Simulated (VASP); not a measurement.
**GaN: single point with PBE**

GaN:

```
CELL_PARAMETERS angstrom
3.21843 0.00000 0.00000
-1.60921 2.78724 0.00000
0.00000 0.00000 5.24303
ATOMIC_POSITIONS crystal
Ga 0.33333 0.66667 0.99913
Ga 0.66667 0.33333 0.49913
N 0.43499 0.71750 0.35707
N 0.66667 0.33333 0.87587
```

This cell differs from its parent crystal: atom 3 (N) moved -0.300 Å towards its neighbour atom 2 (Ga) at 1.967 Å.

```
Program             : VASP 6.6.1
Task                : single point
Functional          : PBE
Potentials or basis : VASP PAW PBE potentials, release 64 (Ga_d, N)
Cutoff              : 520 eV
k mesh              : 12 × 12 × 6
Occupations         : gaussian, width 0.05 eV
Spin                : no spin polarisation
```

The pressure is 2.7 GPa, the largest force is 1.886 eV/Å and the band gap on the k mesh is 1.44 eV, direct.

Forces in eV/Å, atoms in the order of the input:
```
Ga   0.143  0.083 -0.578
Ga   1.125  0.649  0.123
N   -1.386 -0.800  0.999
N    0.118  0.068 -0.544
```

Stress tensor (GPa, compression positive):
```
-0.48 -4.10  1.88
-4.10  4.26  1.09
 1.88  1.09  4.18
```

Levels at points of the mesh, in eV from the valence-band top:
```csv
k point,band 15,band 16,band 17,band 18,band 19,band 20,band 21,band 22
"(0.00, 0.00, 0.00)",-0.93,-0.41,-0.28,0.00,1.44,3.99,8.38,9.49
"(0.50, 0.00, 0.00)",-4.37,-2.99,-1.86,-1.19,4.43,4.57,5.08,8.00
"(0.00, 0.50, 0.00)",-4.27,-2.82,-2.61,-0.93,4.71,5.10,6.10,7.99
"(0.00, 0.00, 0.50)",-1.24,-0.80,-0.74,-0.15,3.76,3.82,7.61,8.65
"(0.50, 0.00, 0.50)",-2.38,-2.34,-2.26,-2.08,4.29,4.39,6.72,7.03
"(0.00, 0.50, 0.50)",-2.42,-2.13,-1.97,-1.35,3.71,3.84,7.12,7.77
```

Wall time 110 s on 1 thread of Intel(R) Xeon(R) Platinum 8488C (Sapphire Rapids), with other jobs on the host, peak memory 0.34 GiB.

Caveat: the cell differs from its parent crystal (atom 3 (N) moved -0.300 Å towards its neighbour atom 2 (Ga) at 1.967 Å); forces of over 1 eV/Å act on the atoms, so gaps and moduli don't describe the material at rest.
